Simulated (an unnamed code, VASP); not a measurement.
**Tc: VASP beside the unnamed code**

```
Tc
1.0
     2.79374    0.00000    0.00000
    -1.39687    2.41945    0.00000
     0.00000    0.00000    4.48426
Tc
2
Direct
  0.33333 0.66667 0.25000
  0.66667 0.33333 0.75000
```

Alike in both runs: task electric field gradients; functional PBEsol; k mesh 17 × 17 × 9; occupations fermi-dirac, width 0.08 eV; no spin polarisation.

|  | VASP | unnamed code |
| --- | --- | --- |
| version | VASP 6.6.1 | unnamed code |
| potentials or method | VASP PAW PBE potentials, release 64 (Tc_pv), cutoff 520 eV | all-electron PAW with datasets made for the crystal, scalar-relativistic |

```csv
,VASP,unnamed code,unnamed code less VASP
gap on the k mesh at the Fermi level (eV),none,none,-
pressure (GPa),-22.1,-21.5,+0.59
"traceless stress, the component that is largest in VASP (GPa)",-0.95,-0.94,+0.012
```

VASP's potentials were made for PBE, not for PBEsol. A gap of «none» marks a metal or a gap that the smearing closes. The unnamed code ran all-electron here, and VASP with PAW potentials.

Cost of the runs:

- unnamed code: 11 s of wall time on 1 thread of an Arm Neoverse V2, started by `dft run input.yaml --threads 1 --pin off --max-ram 2048MiB --backend cpu --events-out ev --progress --plain --runs-dir out`.

Each time is that of a single run on a host shared with other jobs, which can slow it. A run may also have computed things that aren't shown. The unnamed code was a development build. These times show the scale of the cost.
